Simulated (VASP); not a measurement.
# Tl (P6_3/mmc) in VASP: a series of runs, part 2 of 2

VASP 6.6.1. The steps go on from the part before.

## 4. Single point, PBE+D3(BJ)

This run uses another cell than the first one, of 33.42 Å³/atom.

Contents of INCAR:

```
  PREC = Accurate
  ENCUT = 520
  EDIFF = 1E-6
  ISMEAR = 0
  SIGMA = 0.1
  LREAL = F
  LASPH = T
  NELM = 60
  ALGO = Fast
  ISIF = 2
  LWAVE = F
  LCHARG = F
  GGA = PE
  IVDW = 12
  NBANDS = 34
```

Contents of KPOINTS:

```
Automatic mesh
0
Gamma
  15 15 4
```

Contents of POSCAR:

```
Tl
1.0
    3.6113207678      0.0000000000      0.0000000000
   -1.8056603839      3.1274955262      0.0000000000
    0.0000000000      0.0000000000     11.8350465593
Tl
4
Direct
    0.0000000000      0.0000000000      0.0000000000
    0.3333333333      0.6666666667      0.2500000000
    0.0000000000      0.0000000000      0.5000000000
    0.6666666667      0.3333333333      0.7500000000
```

Potentials or basis: VASP PAW PBE potentials, release 64 (Tl_d).

On the command line:

```sh
cat potpaw_PBE.64/Tl_d/POTCAR > POTCAR
mpirun -np 1 vasp_std > vasp.out
```

OUTCAR:

```text
PREC = Accurate
   ENCUT = 520
   EDIFF = 1E-6
   ISMEAR = 0
   LREAL = F
   LASPH = T
   NELM = 60
   ISIF = 2
   GGA = PE
   IVDW = 12
 IVDW          = 12

 ion  position               nearest neighbor table
   1  0.000  0.000  0.000-   2 3.62   4 3.62   4 3.62   2 3.62   4 3.62   2 3.62
   2  0.333  0.667  0.250-   1 3.62   3 3.62   1 3.62   3 3.62   1 3.62   3 3.62
   3  0.000  0.000  0.500-   2 3.62   4 3.62   4 3.62   2 3.62   4 3.62   2 3.62
   4  0.667  0.333  0.750-   1 3.62   3 3.62   1 3.62   3 3.62   1 3.62   3 3.62

  LATTYP: Found a hexagonal cell.
 ALAT       =     3.6113207678
 C/A-ratio  =     3.2772072381

  Lattice vectors:

 A1 = (   3.6113207678,   0.0000000000,   0.0000000000)
 A2 = (  -1.8056603839,   3.1274955262,   0.0000000000)
 A3 = (   0.0000000000,   0.0000000000,  11.8350465593)

Analysis of symmetry for initial positions (statically):
=====================================================================
 Subroutine PRICEL returns:
 Original cell was already a primitive cell.

 Routine SETGRP: Setting up the symmetry group for a
 hexagonal supercell.

 Subroutine GETGRP returns: Found 24 space group operations
 (whereof 12 operations were pure point group operations)
 out of a pool of 24 trial point group operations.

The static configuration has the point symmetry D_3d.
 The point group associated with its full space group is D_6h.

Analysis of symmetry for dynamics (positions and initial velocities):
=====================================================================
 Subroutine PRICEL returns:
 Original cell was already a primitive cell.

 Routine SETGRP: Setting up the symmetry group for a
 hexagonal supercell.

 Subroutine GETGRP returns: Found 24 space group operations
 (whereof 12 operations were pure point group operations)
 out of a pool of 24 trial point group operations.

The dynamic configuration has the point symmetry D_3d.
 The point group associated with its full space group is D_6h.

 Subroutine INISYM returns: Found 24 space group operations
 (whereof 12 operations are pure point group operations),
 and found     1 'primitive' translations

----------------------------------------------------------------------------------------

                                     Primitive cell

  volume of cell :     133.6696

  direct lattice vectors                    reciprocal lattice vectors
     3.611320768  0.000000000  0.000000000     0.276907000  0.159872331  0.000000000
    -1.805660384  3.127495526  0.000000000     0.000000000  0.319744662  0.000000000
     0.000000000  0.000000000 11.835046559     0.000000000  0.000000000  0.084494809

  length of vectors
     3.611320768  3.611320768 11.835046559     0.319744662  0.319744662  0.084494809

  position of ions in fractional coordinates (direct lattice)
     0.000000000  0.000000000  0.000000000
     0.333333333  0.666666667  0.250000000
     0.000000000  0.000000000  0.500000000
     0.666666667  0.333333333  0.750000000

  ion indices of the primitive-cell ions
   primitive index   ion index
                 1           1
                 2           2
                 3           3
                 4           4

----------------------------------------------------------------------------------------

 KPOINTS: Automatic mesh

[... 26 lines left out ...]
  0.133333  0.000000  0.000000      6.000000
  0.200000  0.000000  0.000000      6.000000
  0.266667  0.000000  0.000000      6.000000
  0.333333  0.000000  0.000000      6.000000
[... 16 lines left out ...]
  0.333333  0.200000  0.000000     12.000000
  0.400000  0.200000  0.000000      6.000000
 [... further k-points ...]
   k-points           NKPTS =     81   k-points in BZ     NKDIM =     81   number of bands    NBANDS=     34
   number of dos      NEDOS =    301   number of ions     NIONS =      4
   total plane-waves  NPLWV =  70560
   dimension x,y,z NGX =    28 NGY =   28 NGZ =   90
   dimension x,y,z NGXF=    56 NGYF=   56 NGZF=  180
   ions per type =               4
   NGX,Y,Z   is equivalent  to a cutoff of  12.89, 12.89, 12.64 a.u.
   NGXF,Y,Z  is equivalent  to a cutoff of  25.78, 25.78, 25.28 a.u.
 SYSTEM =  unknown system
   PREC   = accura    normal or accurate (medium, high low for compatibility)
   ISTART =      0    job   : 0-new  1-cont  2-samecut
   ICHARG =      2    charge: 1-file 2-atom 10-const
   ISPIN  =      1    spin polarized calculation?
   LNONCOLLINEAR =      F non collinear calculations
   LSORBIT =      F    spin-orbit coupling
   LASPH  =      T    aspherical Exc in radial PAW
   ENCUT  =  520.0 eV  38.22 Ry    6.18 a.u.   6.71  6.71 22.01*2*pi/ulx,y,z
   NELM   =     60;   NELMIN=  2; NELMDL= -5     # of ELM steps
   EDIFF  = 0.1E-05   stopping-criterion for ELM
   LREAL  =      F    real-space projection
   EDIFFG = 0.1E-04   stopping-criterion for IOM
   NSW    =      0    number of steps for IOM
   IBRION =     -1    ionic relax: 0-MD 1-quasi-New 2-CG
   NFREE  =      0    steps in history (QN), initial steepest desc. (CG)
   ISIF   =      2    stress and relaxation
   ISYM   =      2    0-nonsym 1-usesym 2-fastsym
   POTIM  = 0.5000    time-step for ionic-motion
   TEBEG  =    0.0;   TEEND  =   0.0 temperature during run
   PSTRESS=    0.0 pullay stress
   NELECT =      52.0000    total number of electrons
   NUPDOWN=      -1.0000    fix difference up-down
   EMIN   =  10.00;   EMAX   =-10.00  energy-range for DOS
   EFERMI =   0.00;   METHOD = LEGACY
   ISMEAR =     0;   SIGMA  =   0.10  broadening in eV -4-tet -1-fermi 0-gaus
   EFERMI_NEDOS =   21; number of points for ismear=-14 and -15
   IALGO  =     68    algorithm
   IMIX   =      4    mixing-type and parameters
     AMIX     =   0.40;   BMIX     =  1.00
     AMIX_MAG =   1.60;   BMIX_MAG =  1.00
  volume/ion in A,a.u.               =      33.42       225.51
  Fermi-wavevector in a.u.,A,eV,Ry     =   1.195084  2.258381 19.432186  1.428225
  Thomas-Fermi vector in A             =   2.331058
   LORBIT       =      0    0 simple, 1 ext, 2 COOP (PROOUT), +10 PAW based schemes
   GGA     = PE    functional components
   LHFCALC =     F    Hartree Fock is set to
   AEXX    =    0.0000 exact exchange contribution
   IVDW    =    12    specifies the selected vdW correction
   LEPSILON=     F    determine dielectric tensor
   LRPA    =     F    only Hartree local field effects (RPA)
 non-spin polarized calculation
 RMM-DIIS sequential band-by-band and
 Gauss-broadening in eV      SIGMA  =   0.10
  energy-cutoff  :      520.00
  volume of cell :      133.67
 maximum number of plane-waves:      3644
 NGX is ok and might be reduce to    28

 number of electron      52.0000000 magnetization

 Free energy of the ion-electron system (eV)
  ---------------------------------------------------
  ext. energy  EPLUGINS =         0.00000000
  ---------------------------------------------------
  free energy    TOTEN  =        -8.79729911 eV

  energy without entropy =       -8.78666850  energy(sigma->0) =       -8.79198381

 E-fermi :   5.0702     XC(G=0):  -9.4354

 val. band max:        5.0689936233   @ k =   0.2667   0.1333   0.0000
 cond. band min:       5.1188854510   @ k =   0.3333   0.0000   0.2500
 fundamental gap:      0.0498918277
 Fermi energy:         5.0701592624

 k-point     1 :       0.0000    0.0000    0.0000
  band No.  band energies     occupation
      1      -6.4855      2.00000
      2      -6.4292      2.00000
      3      -6.4169      2.00000
      4      -6.3873      2.00000
      5      -6.3856      2.00000
      6      -6.3856      2.00000
[... 877 lines left out ...]
     33       8.6343      0.00000
     34       9.2263      0.00000

 [... further k-points ...]

------------------------ aborting loop because EDIFF is reached ----------------------------------------

 Edisp (eV)   -1.16767

 E8    (eV) :    -0.6101

  FORCE on cell =-STRESS in cart. coord.  units (eV):
  Direction    XX          YY          ZZ          XY          YZ          ZX
  --------------------------------------------------------------------------------------
  -------------------------------------------------------------------------------------
  Total      -2.54939    -2.54939    -2.57197     0.00000     0.00000    -0.00000
  in kB     -30.55730   -30.55730   -30.82793     0.00000     0.00000    -0.00000
  external pressure =      -30.65 kB  Pullay stress =        0.00 kB

 VOLUME and BASIS-vectors are now :
 -----------------------------------------------------------------------------
  energy-cutoff  :      520.00
  volume of cell :      133.67
      direct lattice vectors                 reciprocal lattice vectors
     3.611320768  0.000000000  0.000000000     0.276907000  0.159872331  0.000000000
    -1.805660384  3.127495526  0.000000000     0.000000000  0.319744662  0.000000000
     0.000000000  0.000000000 11.835046559     0.000000000  0.000000000  0.084494809

 POSITION                                       TOTAL-FORCE (eV/Angst)
 -----------------------------------------------------------------------------------
      0.00000      0.00000      0.00000         0.000000      0.000000      0.000000
     -0.00000      2.08500      2.95876        -0.000000     -0.000000      0.000000
      0.00000      0.00000      5.91752         0.000000      0.000000      0.000000
      1.80566      1.04250      8.87628         0.000000      0.000000      0.000000
 -----------------------------------------------------------------------------------
    total drift:                                0.000000     -0.000000      0.000000

  FREE ENERGIE OF THE ION-ELECTRON SYSTEM (eV)
  ---------------------------------------------------
  free  energy   TOTEN  =        -9.9649664709 eV

  energy  without entropy=       -9.9543358580  energy(sigma->0) =       -9.95965116
```

OSZICAR:

```text
N       E                     dE             d eps       ncg     rms          rms(c)
DAV:   1     0.284785957492E+03    0.28479E+03   -0.27229E+04  5532   0.140E+03
DAV:   2    -0.156653878468E+01   -0.28635E+03   -0.28115E+03  6032   0.316E+02
DAV:   3    -0.879612961101E+01   -0.72296E+01   -0.71347E+01  6174   0.413E+01
DAV:   4    -0.886711991068E+01   -0.70990E-01   -0.70877E-01  6060   0.392E+00
DAV:   5    -0.886829697156E+01   -0.11771E-02   -0.11770E-02  5990   0.537E-01    0.267E+00
RMM:   6    -0.880651051216E+01    0.61786E-01   -0.12290E-01  5546   0.186E+00    0.193E+00
RMM:   7    -0.879838816273E+01    0.81223E-02   -0.77603E-02  5675   0.156E+00    0.756E-01
RMM:   8    -0.879731248843E+01    0.10757E-02   -0.78517E-03  5741   0.463E-01    0.665E-02
RMM:   9    -0.879729075326E+01    0.21735E-04   -0.17678E-04  6219   0.815E-02    0.245E-02
RMM:  10    -0.879729825725E+01   -0.75040E-05   -0.29448E-05  6064   0.370E-02    0.556E-03
RMM:  11    -0.879729911390E+01   -0.85665E-06   -0.84662E-06  6187   0.189E-02
   1 F= -.99649665E+01 E0= -.99596512E+01  d E =-.106306E-01
```

stdout:

```text
POSCAR found type information on POSCAR Tl
 POSCAR found :  1 types and       4 ions
 scaLAPACK will be used
 LDA part: xc-table for (Slater+PW92), standard interpolation
 POSCAR, INCAR and KPOINTS ok, starting setup
 FFT: planning ... GRIDC
 FFT: planning ... GRID_SOFT
 FFT: planning ... GRID
 WAVECAR not read
 entering main loop
```

Wall time 3.7 min (1 thread of Intel Xeon Platinum 8488C (Sapphire Rapids), shared host); peak memory 0.42 GiB.

What came out:

* Free energy: -9.9650 eV
* Pressure: -3.1 GPa
* Band gap on the k mesh: zero (bands 26 and 27 overlap by 3.50 eV)
* Dispersion energy per atom: -0.292 eV

Levels at points of the mesh, in eV from the Fermi level:
| k point | band 24 | band 25 | band 26 | band 27 | band 28 | band 29 |
| --- | --- | --- | --- | --- | --- | --- |
| (0.00, 0.00, 0.00) | -5.39 | -2.32 | 2.55 | 2.56 | 7.24 | 7.24 |
| (0.00, 0.00, 0.50) | -6.51 | -0.60 | -0.60 | 6.23 | 6.23 | 7.47 |

Caveat: the cell stands under tension; spin-orbit coupling is left out, which moves the levels of the heavy elements.

## 5. Relaxation of cell and atoms, PBE+D3(BJ), target pressure 8 GPa, at which the enthalpy is minimised

This run uses another cell than the first one, of 25.18 Å³/atom.

Contents of INCAR:

```
SYSTEM = Tl
ALGO     = Fast           ! electronic algorithm
EDIFF    = 1E-6           ! SCF threshold, eV
EDIFFG   = -0.008         ! ionic threshold
ENCUT    = 600            ! plane-wave cutoff, eV
GGA      = PE             ! functional
IBRION   = 2              ! ionic algorithm
ISIF     = 3              ! what is computed and relaxed
ISMEAR   = 0              ! smearing method
IVDW     = 12             ! dispersion correction
LASPH    = .TRUE.         ! aspherical terms in the spheres
LCHARG   = .FALSE.        ! write CHGCAR
LREAL    = .FALSE.        ! projectors in reciprocal space
LWAVE    = .FALSE.        ! write WAVECAR
NELM     = 80             ! most SCF steps
NSW      = 70             ! ionic steps
PREC     = Accurate       ! precision mode
PSTRESS  = 80.0         
SIGMA    = 0.1            ! smearing width, eV
```

Contents of KPOINTS:

```
k-points
0
G
  15 15 4
  0 0 0
```

Contents of POSCAR:

```
Tl
1.0
    3.2837002349      0.0000000000      0.0000000000
   -1.6418501174      2.8437678218      0.0000000000
    0.0000000000      0.0000000000     10.7855558426
Tl
4
Direct
    0.0000000000      0.0000000000      0.0000000000
    0.3333333333      0.6666666667      0.2500000000
    0.0000000000      0.0000000000      0.5000000000
    0.6666666667      0.3333333333      0.7500000000
```

Potentials or basis: VASP PAW PBE potentials, release 64 (Tl_d).

On the command line:

```sh
cat potpaw_PBE.64/Tl_d/POTCAR > POTCAR
mpirun -np 1 vasp_std > vasp.out
```

OUTCAR:

```text
SYSTEM = Tl
   EDIFF = 1E-6
   EDIFFG = -0.008
   ENCUT = 600
   GGA = PE
   IBRION = 2
   ISIF = 3
   ISMEAR = 0
   IVDW = 12
   LASPH = .TRUE.
   LREAL = .FALSE.
   NELM = 80
   NSW = 70
   PREC = Accurate
   PSTRESS = 80.0
 IVDW          = 12

 ion  position               nearest neighbor table
   1  0.000  0.000  0.000-   2 3.30   4 3.30   2 3.30   4 3.30   4 3.30   2 3.30
   2  0.333  0.667  0.250-   1 3.30   3 3.30   1 3.30   3 3.30   1 3.30   3 3.30
   3  0.000  0.000  0.500-   2 3.30   4 3.30   2 3.30   4 3.30   4 3.30   2 3.30
   4  0.667  0.333  0.750-   1 3.30   3 3.30   1 3.30   3 3.30   1 3.30   3 3.30

  LATTYP: Found a hexagonal cell.
 ALAT       =     3.2837002349
 C/A-ratio  =     3.2845738256

  Lattice vectors:

 A1 = (   3.2837002349,   0.0000000000,   0.0000000000)
 A2 = (  -1.6418501174,   2.8437678218,   0.0000000000)
 A3 = (   0.0000000000,   0.0000000000,  10.7855558426)

[... 182 lines left out ...]

  energy without entropy =       -8.21976658  energy(sigma->0) =       -8.22379922

------------------------ aborting loop because EDIFF is reached ----------------------------------------

 Edisp (eV)   -1.56555

 E8    (eV) :    -0.8202
[... 167 lines left out ...]
--------------------------------------- Ionic step        5  -------------------------------------------

 number of electron      52.0000004 magnetization

 Free energy of the ion-electron system (eV)
  ---------------------------------------------------
  ext. energy  EPLUGINS =         0.00000000
  ---------------------------------------------------
  free energy    TOTEN  =        -8.19950227 eV

  energy without entropy =       -8.19142610  energy(sigma->0) =       -8.19546418

 E-fermi :   8.0636     XC(G=0): -10.8682

 val. band max:        8.0453910686   @ k =   0.2667   0.1333   0.0000
 cond. band min:       8.0679374270   @ k =   0.2667   0.2000   0.0000
 fundamental gap:      0.0225463583
 Fermi energy:         8.0635555831

 k-point     1 :       0.0000    0.0000    0.0000
  band No.  band energies     occupation
      1      -4.1246      2.00000
      2      -3.9428      2.00000
      3      -3.9228      2.00000
      4      -3.7771      2.00000
      5      -3.7691      2.00000
      6      -3.7691      2.00000
[... 805 lines left out ...]
     30       9.8568      0.00000
     31      10.4828      0.00000

 [... further k-points ...]

------------------------ aborting loop because EDIFF is reached ----------------------------------------

 Edisp (eV)   -1.57262

 E8    (eV) :    -0.8239
[... 31 lines left out ...]
  energy  without entropy=       -9.7640469984  energy(sigma->0) =       -9.76808509

  enthalpy is  TOTEN    =        -4.7647787716 eV   P V=        5.0073444007

 reached required accuracy - stopping structural energy minimisation
```

OSZICAR:

```text
N       E                     dE             d eps       ncg     rms          rms(c)
DAV:   1     0.331677696655E+03    0.33168E+03   -0.30819E+04  5030   0.180E+03
DAV:   2    -0.606229343821E-01   -0.33174E+03   -0.32683E+03  5491   0.386E+02
[... 38 lines left out ...]
   4 F= -.47647758E+01 E0= -.47607374E+01  d E =-.367572E-03
       N       E                     dE             d eps       ncg     rms          rms(c)
DAV:   1    -0.819952192032E+01   -0.12017E-02   -0.35611E-04  5183   0.137E-01    0.251E-02
RMM:   2    -0.819950587179E+01    0.16049E-04   -0.35965E-05  5022   0.361E-02    0.856E-03
RMM:   3    -0.819950331220E+01    0.25596E-05   -0.92964E-06  4521   0.204E-02    0.636E-03
RMM:   4    -0.819950203570E+01    0.12765E-05   -0.93682E-07  2544   0.584E-03    0.258E-03
RMM:   5    -0.819950226900E+01   -0.23330E-06   -0.76500E-07  2523   0.542E-03
   5 F= -.47647788E+01 E0= -.47607407E+01  d E =-.370582E-03
```

Run time: 12 min. Hardware: 1 thread of Intel Xeon Platinum 8488C (Sapphire Rapids), shared host; peak memory 0.42 GiB.

What came out:

- Free energy: -9.7721 eV
- Relaxed volume: 25.07 Å³/atom
- Relaxed cell: a = 3.279 Å, b = 3.279 Å, c = 10.768 Å, α = 90.00°, β = 90.00°, γ = 120.00°
- Space group after relaxing (to 0.1 Å): P6_3/mmc (No. 194)
- Energy change on relaxing (the run minimises the enthalpy): +5.3 meV/atom
- Ionic steps: 5
- Pressure after relaxing: 8.0 GPa
- Band gap on the k mesh: zero (bands 26 and 27 overlap by 4.98 eV)
- Dispersion energy per atom: -0.393 eV

The path:
```tsv
step	energy change (eV)	largest force (eV/Å)	pressure (GPa)	volume (Å³)
1	0.0000	0.0000	7.71	100.72
2	0.0325	0.0000	8.23	100.06
3	0.0202	0.0000	7.96	100.30
4	0.0222	0.0000	8.04	100.27
5	0.0213	0.0000	8.02	100.28
```

Final structure:
```cif
data_structure
_symmetry_space_group_name_H-M 'P 1'
_symmetry_Int_Tables_number 1
_cell_length_a 3.2793
_cell_length_b 3.2793
_cell_length_c 10.7683
_cell_angle_alpha 90.000
_cell_angle_beta 90.000
_cell_angle_gamma 120.000
_cell_volume 100.28
loop_
_atom_site_label
_atom_site_type_symbol
_atom_site_fract_x
_atom_site_fract_y
_atom_site_fract_z
_atom_site_occupancy
Tl1 Tl 0.00000 0.00000 0.00000 1
Tl2 Tl 0.33333 0.66667 0.25000 1
Tl3 Tl 0.00000 0.00000 0.50000 1
Tl4 Tl 0.66667 0.33333 0.75000 1
```

Levels at points of the mesh, in eV from the Fermi level:
| k point | band 24 | band 25 | band 26 | band 27 | band 28 | band 29 |
| --- | --- | --- | --- | --- | --- | --- |
| (0.00, 0.00, 0.00) | -5.32 | -3.52 | 3.39 | 3.40 | 9.23 | 9.23 |
| (0.00, 0.00, 0.50) | -7.39 | -0.73 | -0.73 | 7.95 | 7.95 | 9.54 |

Caveat: the cell is relaxed towards a set pressure, so the run minimises the enthalpy, not the energy; spin-orbit coupling is left out, which moves the levels of the heavy elements.

## 6. The runs side by side

| task | cell | cutoff (eV) | gap on the mesh (eV) | pressure (GPa) |
| --- | --- | --- | --- | --- |
| relaxation of cell and atoms | relaxed to 30 GPa from a = 3.110, b = 3.110, c = 10.208 Å, angles 90.0, 90.0, 120.0°, 4 atoms | 600 | none | 30.0 |
| single point | a = 3.280, b = 3.280, c = 10.767 Å, angles 90.0, 90.0, 120.0°, 4 atoms | 520 | none | 7.9 |
| single point | a = 3.611, b = 3.611, c = 11.835 Å, angles 90.0, 90.0, 120.0°, 4 atoms | 520 | none | -3.1 |
| relaxation of cell and atoms | relaxed to 8 GPa from a = 3.284, b = 3.284, c = 10.786 Å, angles 90.0, 90.0, 120.0°, 4 atoms | 600 | none | 8.0 |

Alike in all rows: level PBE+D3(BJ); potentials or basis VASP PAW PBE potentials, release 64 (Tl_d); no spin polarisation; k mesh 15 × 15 × 4; smearing gaussian 0.1 eV.

Caveats: spin-orbit coupling is left out, which moves the levels of the heavy elements; the cell is relaxed towards a set pressure, so the run minimises the enthalpy, not the energy (at least some runs); the cell stands under pressure (at least some runs); the cell stands under tension (at least some runs).

Total energies depend on the potentials used, so only differences within one code and one set of settings carry meaning.

The gap in the log of VASP goes by the Fermi energy; the results here count the filled bands.